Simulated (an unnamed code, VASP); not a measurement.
**Cu in VASP and in the unnamed code**

```xyz
1
Lattice="-1.4452 1.4452 1.2908 1.4452 -1.4452 1.2908 1.4452 1.4452 -1.2908" Properties=species:S:1:pos:R:3 pbc="T T T"
Cu    0.0000    0.0000    0.0000
```

Alike in both runs: task single point; functional LDA; k mesh 22 × 22 × 22; occupations gaussian, width 0.15 eV; no spin polarisation.

|  | VASP | unnamed code |
| --- | --- | --- |
| version | VASP 6.6.1 | unnamed code |
| potentials or method | VASP PAW LDA potentials, release 64 (Cu_sv_GW) | scalar-relativistic, plane waves, PAW |
| plane-wave cutoff (eV) | 820 | 520 |
| valence electrons in the cell | 19 | 19 |

```tsv
	VASP	unnamed code	unnamed code less VASP
gap on the k mesh at the Fermi level (eV)	none	none	-
pressure (GPa)	2.1	2.8	+0.71
traceless stress, the component that is largest in VASP (GPa)	1.05	1.03	-0.019
```

The unnamed code warns that its potentials were made for another functional, while VASP's fit it. LDA's correlation is that of Perdew and Zunger in VASP and of Perdew and Wang (1992) in the unnamed code. A gap of «none» marks a metal or a gap that the smearing closes.

Run times:

|  | VASP | unnamed code |
| --- | --- | --- |
| wall time | not given | 3.4 s |
| run on | 1 core | 1 thread |
| processor | Intel Xeon 6975P-C (Granite Rapids) | AMD EPYC 9R45 (Zen 5) |
| launch command | `mpirun -np 1 vasp_std > vasp.out` | `dft run input.yaml --threads 1 --pin off --max-ram 2048MiB --backend cpu --events-out ev --progress --plain --runs-dir out` |

Each time is that of a single run on a host shared with other jobs, which can slow it. A run may also have computed things that aren't shown. The unnamed code was a development build. These times show the scale of the cost.
